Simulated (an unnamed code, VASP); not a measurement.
# One calculation of Te, two programs

The input INCAR:

```
SYSTEM = Te
ALGO = Normal
EDIFF = 1E-6
ENCUT = 500
GGA = RE
GGA_COMPAT = .False.
ISIF = 2
ISMEAR = -1
LASPH = .True.
LCHARG = .True.
LELF = .True.
LREAL = .False.
LVHAR = .True.
LWAVE = .False.
NBANDS = 16
NELM = 120
PREC = Accurate
SIGMA = 0.1
```

KPOINTS

```
k-points
0
Gamma
  8 8 11
  0 0 0
```

Contents of POSCAR:

```
Te
1.0
    5.5866401676      0.0000000000      0.0000000000
   -2.7933200838      4.8381723069      0.0000000000
    0.0000000000      0.0000000000      3.2848525836
Te
3
Direct
    0.0000000000      0.0000000000      0.0000000000
    0.3333333333      0.6666666667      0.5000000000
    0.6666666667      0.3333333333      0.5000000000
```

Input for the unnamed code:

```yaml
crystal:
  lattice:
    - [5.5866401676, 0.0, 0.0]
    - [-2.7933200838, 4.8381723069, 0.0]
    - [0.0, 0.0, 3.2848525836]
  atoms:
    - { symbol: Te, position: [0.0, 0.0, 0.0] }
    - { symbol: Te, position: [0.3333333333, 0.6666666667, 0.5] }
    - { symbol: Te, position: [0.6666666667, 0.3333333333, 0.5] }
hamiltonian:
  xc: revpbe
  pseudopotentials:
    kind: paw
    paw:
      Te: "pseudopotentials/Te.paw"
basis:
  ecutwfc: 420
  fft_grid_basis: typed
kpoints:
  mp_grid: { grid: [8, 8, 11], shift: [0, 0, 0] }
magnetization:
  spin_polarized: false
scf:
  occupations: { method: fermi_dirac, width: 0.1 }
  lower_state_search: "off"
output:
  stress: true
```

Alike in both runs: task single point; functional revPBE; k mesh 8 × 8 × 11; occupations fermi-dirac, width 0.1 eV; no spin polarisation.

|  | VASP | unnamed code |
| --- | --- | --- |
| version | VASP 6.6.1 | unnamed code |
| potentials or method | VASP PAW PBE potentials, release 64 (Te) | plane waves (420 eV) with PAW, scalar-relativistic |
| plane-wave cutoff (eV) | 500 | 420 |
| valence electrons in the cell | 18 | 48 |

|  | VASP | unnamed code | unnamed code less VASP |
| --- | --- | --- | --- |
| pressure (GPa) | -0.2 | -0.1 | +0.10 |
| traceless stress, the component that is largest in VASP (GPa) | -1.30 | -1.29 | +0.004 |

VASP's potentials were made for PBE, not for revPBE. VASP's potentials hold 18 valence electrons a cell and the unnamed code's 48, so a difference there can come from the potentials and not from the codes.

Spin-orbit coupling is off throughout.

How long it took:

|  | unnamed code | VASP |
| --- | --- | --- |
| wall time | 4.4 s | not given |
| run on | 2 threads | 1 core |
| processor | Intel Xeon Platinum 8488C (Sapphire Rapids) | virtual AMD Turin |
| launch command | not recorded | `mpirun -np 1 vasp_std > vasp.out` |

Each run was timed once on a host shared with other jobs, which can slow it. A run may also have computed things that aren't shown. The unnamed code was a development build.
